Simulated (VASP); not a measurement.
# Si (C2/m) in VASP: relaxation of cell and atoms with PBE

Aim: the relaxation of cell and atoms of Si with PBE.

Everything below comes from runs of VASP 6.6.1. Logs are shortened: lines on timing, memory, paths and dates and some standing lists are left out, and cuts for length are marked.

## (1) The cell of the first run

It takes space group C2/m (No. 12, monoclinic). Conventional cell: a = 3.603 Å, b = 3.567 Å, c = 2.667 Å, α = 90.00°, β = 119.09°, γ = 90.00°. Si (site symmetry 2/m) has 12 Si at 2.54 to 3.28 Å within 3.3 Å.

The cell was generated, and may not be a known phase.

## (2) Relaxation of cell and atoms, PBE

File INCAR:

```
SYSTEM = Si
ALGO = Normal
EDIFF = 1E-6
EDIFFG = -0.01
ENCUT = 600
GGA = PE
IBRION = 2
ISIF = 3
ISMEAR = 0
LASPH = .True.
LCHARG = .False.
LREAL = .False.
LWAVE = .False.
NELM = 60
NSW = 100
PREC = Accurate
SIGMA = 0.1
```

File KPOINTS:

```
k-points
0
Gamma
  24 24 24
  0 0 0
```

File POSCAR:

```
Si
1.0
    1.8015111600     -1.7836188589      0.0000000000
    1.8015111600      1.7836188589      0.0000000000
   -1.2964285377      0.0000000000      2.3301419849
Si
1
Direct
    0.0000000000      0.0000000000      0.5000000000
```

Potentials or basis: VASP PAW PBE potentials, release 64 (Si).

Command:

```console
$ cat potpaw_PBE.64/Si/POTCAR > POTCAR
$ mpirun -np 1 vasp_std > vasp.out
```

OUTCAR:

```text
SYSTEM = Si
   EDIFF = 1E-6
   EDIFFG = -0.01
   ENCUT = 600
   GGA = PE
   IBRION = 2
   ISIF = 3
   ISMEAR = 0
   LASPH = .True.
   LREAL = .False.
   NELM = 60
   NSW = 100
   PREC = Accurate

 ion  position               nearest neighbor table
   1  0.000  0.000  0.500-

  LATTYP: Found a base centered monoclinic cell.
 ALAT       =     3.6030223200
 B/A-ratio  =     0.9900681708
 C/A-ratio  =     0.7400765826
 COS(beta)  =    -0.4861888193

  Lattice vectors:

 A1 = (   1.8015111600,  -1.7836188589,   0.0000000000)
 A2 = (   1.8015111600,   1.7836188589,   0.0000000000)
 A3 = (  -1.2964285377,   0.0000000000,   2.3301419849)

Analysis of symmetry for initial positions (statically):
=====================================================================
 Subroutine PRICEL returns:
 Original cell was already a primitive cell.

 Routine SETGRP: Setting up the symmetry group for a
 base centered monoclinic supercell.

 Subroutine GETGRP returns: Found  4 space group operations
 (whereof  4 operations were pure point group operations)
 out of a pool of  4 trial point group operations.

The static configuration has the point symmetry C_2h.

Analysis of symmetry for dynamics (positions and initial velocities):
=====================================================================
 Subroutine PRICEL returns:
 Original cell was already a primitive cell.

 Routine SETGRP: Setting up the symmetry group for a
 base centered monoclinic supercell.

 Subroutine GETGRP returns: Found  4 space group operations
 (whereof  4 operations were pure point group operations)
 out of a pool of  4 trial point group operations.

The dynamic configuration has the point symmetry C_2h.

 Subroutine INISYM returns: Found  4 space group operations
 (whereof  4 operations are pure point group operations),
 and found     1 'primitive' translations

----------------------------------------------------------------------------------------

                                     Primitive cell

  volume of cell :      14.9745

  direct lattice vectors                    reciprocal lattice vectors
     1.801511160 -1.783618859  0.000000000     0.277544770 -0.280328949  0.154418470
     1.801511160  1.783618859  0.000000000     0.277544770  0.280328949  0.154418470
    -1.296428538  0.000000000  2.330141985     0.000000000  0.000000000  0.429158397

  length of vectors
     2.535101318  2.535101318  2.666512446     0.423627764  0.423627764  0.429158397

  position of ions in fractional coordinates (direct lattice)
     0.000000000  0.000000000  0.500000000

  ion indices of the primitive-cell ions
   primitive index   ion index
                 1           1

----------------------------------------------------------------------------------------

 KPOINTS: k-points

Automatic generation of k-mesh.
 Grid dimensions read from file:
 generate k-points for:   24   24   24

 Generating k-lattice:

  Cartesian coordinates                     Fractional coordinates (reciprocal lattice)
     0.011564365 -0.011680373  0.006434103     0.041666667 -0.000000000  0.000000000
     0.011564365  0.011680373  0.006434103    -0.000000000  0.041666667  0.000000000
     0.000000000  0.000000000  0.017881600     0.000000000  0.000000000  0.041666667

  Length of vectors
     0.017651157  0.017651157  0.017881600

  Shift w.r.t. Gamma in fractional coordinates (k-lattice)
     0.000000000  0.000000000  0.000000000

 Subroutine IBZKPT returns following result:
 ===========================================

 Found   3614 irreducible k-points:

 Following reciprocal coordinates:
            Coordinates               Weight
  0.000000  0.000000  0.000000      1.000000
  0.041667 -0.000000 -0.000000      4.000000
  0.083333 -0.000000 -0.000000      4.000000
  0.125000  0.000000  0.000000      4.000000
  0.166667  0.000000 -0.000000      4.000000
  0.208333  0.000000 -0.000000      4.000000
[... 16 lines left out ...]
  0.416667  0.041667 -0.000000      4.000000
  0.458333  0.041667 -0.000000      4.000000
 [... further k-points ...]
   k-points           NKPTS =   3614   k-points in BZ     NKDIM =   3614   number of bands    NBANDS=      6
   number of dos      NEDOS =    301   number of ions     NIONS =      1
   total plane-waves  NPLWV =   9600
   dimension x,y,z NGX =    20 NGY =   20 NGZ =   24
   dimension x,y,z NGXF=    40 NGYF=   40 NGZF=   48
   ions per type =               1
   NGX,Y,Z   is equivalent  to a cutoff of  13.12, 13.12, 14.96 a.u.
   NGXF,Y,Z  is equivalent  to a cutoff of  26.23, 26.23, 29.93 a.u.
 SYSTEM =  Si
   PREC   = accura    normal or accurate (medium, high low for compatibility)
   ISTART =      0    job   : 0-new  1-cont  2-samecut
   ICHARG =      2    charge: 1-file 2-atom 10-const
   ISPIN  =      1    spin polarized calculation?
   LNONCOLLINEAR =      F non collinear calculations
   LSORBIT =      F    spin-orbit coupling
   LASPH  =      T    aspherical Exc in radial PAW
   ENCUT  =  600.0 eV  44.10 Ry    6.64 a.u.   5.06  5.06  5.33*2*pi/ulx,y,z
   NELM   =     60;   NELMIN=  2; NELMDL= -5     # of ELM steps
   EDIFF  = 0.1E-05   stopping-criterion for ELM
   LREAL  =      F    real-space projection
   EDIFFG = -.1E-01   stopping-criterion for IOM
   NSW    =    100    number of steps for IOM
   IBRION =      2    ionic relax: 0-MD 1-quasi-New 2-CG
   NFREE  =      1    steps in history (QN), initial steepest desc. (CG)
   ISIF   =      3    stress and relaxation
   ISYM   =      2    0-nonsym 1-usesym 2-fastsym
   POTIM  = 0.5000    time-step for ionic-motion
   TEBEG  =    0.0;   TEEND  =   0.0 temperature during run
   PSTRESS=    0.0 pullay stress
   NELECT =       4.0000    total number of electrons
   NUPDOWN=      -1.0000    fix difference up-down
   EMIN   =  10.00;   EMAX   =-10.00  energy-range for DOS
   EFERMI =   0.00;   METHOD = LEGACY
   ISMEAR =     0;   SIGMA  =   0.10  broadening in eV -4-tet -1-fermi 0-gaus
   EFERMI_NEDOS =   21; number of points for ismear=-14 and -15
   IALGO  =     38    algorithm
   IMIX   =      4    mixing-type and parameters
     AMIX     =   0.40;   BMIX     =  1.00
     AMIX_MAG =   1.60;   BMIX_MAG =  1.00
  volume/ion in A,a.u.               =      14.97       101.05
  Fermi-wavevector in a.u.,A,eV,Ry     =   1.054333  1.992400 15.124475  1.111618
  Thomas-Fermi vector in A             =   2.189489
   LORBIT       =      0    0 simple, 1 ext, 2 COOP (PROOUT), +10 PAW based schemes
   GGA     = PE    functional components
   LHFCALC =     F    Hartree Fock is set to
   AEXX    =    0.0000 exact exchange contribution
   IVDW    =     0    specifies the selected vdW correction
   LEPSILON=     F    determine dielectric tensor
   LRPA    =     F    only Hartree local field effects (RPA)
 conjugate gradient relaxation of ions
 non-spin polarized calculation
 Gauss-broadening in eV      SIGMA  =   0.10
  energy-cutoff  :      600.00
  volume of cell :       14.97
 maximum number of plane-waves:       515
   NGX = 11   NGY = 11   NGZ = 11

--------------------------------------- Ionic step        1  -------------------------------------------

 number of electron       4.0000000 magnetization

 Free energy of the ion-electron system (eV)
  ---------------------------------------------------
  ext. energy  EPLUGINS =         0.00000000
  ---------------------------------------------------
  free energy    TOTEN  =        -4.93857678 eV

  energy without entropy =       -4.93643375  energy(sigma->0) =       -4.93750527

------------------------ aborting loop because EDIFF is reached ----------------------------------------

  FORCE on cell =-STRESS in cart. coord.  units (eV):
  Direction    XX          YY          ZZ          XY          YZ          ZX
  --------------------------------------------------------------------------------------
  -------------------------------------------------------------------------------------
  Total        0.0963379     -0.1110820      0.0983956      0.0000000      0.0000000      0.2906691
  in kB       10.3075768    -11.8851057     10.5277281      0.0000000      0.0000000     31.0998319
  external PRESSURE =       2.9833997 kB  Pullay stress =       0.0000000 kB
[... 86 lines left out ...]
  FREE ENERGIE OF THE ION-ELECTRON SYSTEM (eV)
  ---------------------------------------------------
  free  energy   TOTEN  =        -4.9668532382 eV

  energy  without entropy=       -4.9646425547  energy(sigma->0) =       -4.96574790

[... ionic steps 4 to 28 ...]

--------------------------------------- Ionic step       29  -------------------------------------------

 number of electron       4.0000000 magnetization

------------------------ aborting loop because EDIFF is reached ----------------------------------------

  FORCE on cell =-STRESS in cart. coord.  units (eV):
  Direction    XX          YY          ZZ          XY          YZ          ZX
  --------------------------------------------------------------------------------------
  -------------------------------------------------------------------------------------
  Total        0.0154990      0.0304060      0.0138541      0.0000000      0.0000000      0.0238861
  in kB        1.6485835      3.2341915      1.4736136      0.0000000      0.0000000      2.5406911
  external PRESSURE =       2.1187962 kB  Pullay stress =       0.0000000 kB
[... 55 lines left out ...]
  energy  without entropy=       -5.1125682303  energy(sigma->0) =       -5.11356426

--------------------------------------- Ionic step       31  -------------------------------------------

 number of electron       4.0000000 magnetization

 Free energy of the ion-electron system (eV)
  ---------------------------------------------------
  ext. energy  EPLUGINS =         0.00000000
  ---------------------------------------------------
  free energy    TOTEN  =        -5.11456604 eV

  energy without entropy =       -5.11256854  energy(sigma->0) =       -5.11356729

 E-fermi :   9.3495     XC(G=0): -10.9519

 val. band max:        9.3492844678   @ k =  -0.4583   0.1667   0.4167
 cond. band min:       9.3499493811   @ k =  -0.3750   0.1667   0.4167
 fundamental gap:      0.0006649133
 Fermi energy:         9.3494845696

 k-point     1 :       0.0000    0.0000    0.0000
  band No.  band energies     occupation
      1      -4.5606      2.00000
      2      16.8390      0.00000
      3      17.2323      0.00000
      4      19.2785      0.00000
      5      19.3654      0.00000
      6      21.5438      0.00000

 k-point     2 :       0.0417   -0.0000   -0.0000
  band No.  band energies     occupation
      1      -4.5130      2.00000
      2      16.6313      0.00000
      3      17.2722      0.00000
      4      18.9738      0.00000
      5      19.0024      0.00000
      6      21.4351      0.00000
[... 190 lines left out ...]
 k-point    24 :       0.4583    0.0417   -0.0000
  band No.  band energies     occupation
      1       0.6087      2.00000
      2       4.0442      2.00000
      3      13.5257      0.00000
      4      16.8439      0.00000
      5      21.3567      0.00000
      6      25.1652      0.00000

 [... further k-points ...]

------------------------ aborting loop because EDIFF is reached ----------------------------------------

  FORCE on cell =-STRESS in cart. coord.  units (eV):
  Direction    XX          YY          ZZ          XY          YZ          ZX
  --------------------------------------------------------------------------------------
  -------------------------------------------------------------------------------------
  Total       -0.0035281      0.0012062     -0.0066457      0.0000000      0.0000000      0.0017784
  in kB       -0.3743442      0.1279841     -0.7051405      0.0000000      0.0000000      0.1886937
  external PRESSURE =      -0.3171669 kB  Pullay stress =       0.0000000 kB
[... 16 lines left out ...]
  FREE ENERGIE OF THE ION-ELECTRON SYSTEM (eV)
  ---------------------------------------------------
  free  energy   TOTEN  =        -5.1145660437 eV

  energy  without entropy=       -5.1125685364  energy(sigma->0) =       -5.11356729

 reached required accuracy - stopping structural energy minimisation
```

It took 23 min on 1 thread of Intel Xeon 6975P-C (Granite Rapids), shared host; peak memory 0.47 GiB.

What came out:

- Free energy: -5.1146 eV
- Relaxed volume: 15.10 Å³/atom
- Relaxed cell: a = 2.646 Å, b = 2.646 Å, c = 2.485 Å, α = 90.08°, β = 90.08°, γ = 60.20°
- Space group after relaxing (to 0.1 Å): P6/mmm (No. 191)
- Energy gained by relaxing: 176.0 meV/atom
- Ionic steps: 31
- Pressure after relaxing: 0.0 GPa
- Band gap on the k mesh: zero (bands 2 and 3 overlap by 11.96 eV)

The path:
```
step  energy change (eV)  largest force (eV/Å)  pressure (GPa)  volume (Å³)
   1              0.0000                0.0000            0.30        14.97
   2             -0.0090                0.0000            0.21        15.03
   3             -0.0283                0.0000            0.46        15.16
   4             -0.0397                0.0000            2.33        15.26
   5             -0.0028                0.0000           10.73        14.82
   6             -0.0426                0.0000            6.07        15.11
   7             -0.0453                0.0000            5.83        15.15
   8             -0.0530                0.0000            5.11        15.26
   9             -0.0673                0.0000            3.68        15.47
  10             -0.0874                0.0000            0.67        15.86
  11             -0.0871                0.0000           -0.47        15.99
  12             -0.0880                0.0000            0.13        15.92
  13             -0.0970                0.0000           -0.33        15.94
  14             -0.1164                0.0000           -1.53        15.99
  15             -0.1288                0.0000           -3.14        16.07
  16             -0.1290                0.0000           -2.98        16.06
  17             -0.1333                0.0000           -2.11        15.89
  18             -0.1400                0.0000            0.80        15.37
  19             -0.1452                0.0000            0.84        15.31
  20             -0.1571                0.0000            1.25        15.11
  21             -0.1601                0.0000            3.57        14.65
  22             -0.1637                0.0000            2.23        14.87
  23             -0.1700                0.0000            0.97        15.00
  24             -0.1734                0.0000           -0.23        15.14
  25             -0.1719                0.0000           -2.00        15.41
  26             -0.1740                0.0000           -0.82        15.23
  27             -0.1755                0.0000           -0.30        15.14
  28             -0.1759                0.0000            0.19        15.07
  29             -0.1759                0.0000            0.21        15.06
  30             -0.1760                0.0000            0.05        15.09
  31             -0.1760                0.0000           -0.03        15.10
```

Final structure:
```
CELL_PARAMETERS angstrom
2.19166 -1.32722 0.66223
2.19166 1.32722 0.66223
-0.72258 0.00000 2.37720
ATOMIC_POSITIONS crystal
Si 0.00000 0.00000 0.50000
```

Levels at points of the mesh, in eV from the Fermi level:
| k point | band 1 | band 2 | band 3 | band 4 | band 5 | band 6 |
| --- | --- | --- | --- | --- | --- | --- |
| (0.00, 0.00, 0.00) | -13.91 | 7.49 | 7.88 | 9.93 | 10.02 | 12.19 |
| (0.50, 0.00, 0.00) | -7.63 | -6.67 | 5.00 | 6.47 | 12.54 | 15.07 |
| (0.50, 0.50, 0.00) | -7.57 | -6.65 | 4.87 | 6.39 | 12.59 | 15.09 |
| (0.00, 0.00, 0.50) | -9.11 | -7.05 | 13.44 | 13.53 | 14.78 | 14.95 |
| (0.50, 0.00, 0.50) | -2.87 | -2.14 | -2.02 | 1.55 | 8.57 | 12.16 |
| (0.50, 0.50, 0.50) | -2.86 | -2.09 | -1.95 | 1.58 | 8.45 | 12.19 |
